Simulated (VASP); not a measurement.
Set up this calculation in VASP 6.6.1, as the native input.

```
Task                   : single point
Functional             : PBE
Dispersion             : D3(BJ)
Potentials or basis    : VASP PAW PBE potentials, release 64 (Pb_d)
Cutoff                 : 520 eV
k mesh                 : 14 × 14 × 8
Occupations            : gaussian, width 0.1 eV
Spin                   : no spin polarisation
Dipole correction      : no
Further INCAR settings : ALGO = Fast; EDIFF = 1e-06; NBANDS = 21
```

The structure of Pb lies in POSCAR:

```
Pb
1.0
    3.0168880571     -1.7728148031     -0.4989182306
    3.0168880571      1.7728148031     -0.4989182306
   -3.1011359319      0.0000000000      6.3780807581
Pb
2
Direct
    0.0000000000      0.0000000000      0.2500000000
    1.0000000000      1.0000000000      0.7500000000
```

The input as run:

INCAR

```
SYSTEM = Pb
PREC = Accurate
ENCUT = 520
EDIFF = 1E-6
ISMEAR = 0
SIGMA = 0.1
LREAL = .False.
LASPH = .True.
NELM = 80
ALGO = Fast
ISIF = 2
LWAVE = .False.
LCHARG = .False.
GGA = PE
IVDW = 12
NBANDS = 21
```

KPOINTS

```
regular mesh
0
Gamma
  14 14 8
  0 0 0
```

Potentials or basis: VASP PAW PBE potentials, release 64 (Pb_d).

The run is started by

```sh
$ cat potpaw_PBE.64/Pb_d/POTCAR > POTCAR
$ mpirun -np 1 vasp_std > vasp.out
```

Results of the run:

* Pressure: -1.3 GPa
* Band gap on the k mesh: zero (bands 14 and 15 overlap by 6.90 eV)
* Dispersion energy per atom: -0.396 eV

Caveat: spin-orbit coupling is left out, which moves the levels of the heavy elements.

Run time: 8.1 min on 1 thread of Intel(R) Xeon(R) Platinum 8488C (Sapphire Rapids), on a shared host, peak memory 0.55 GiB.
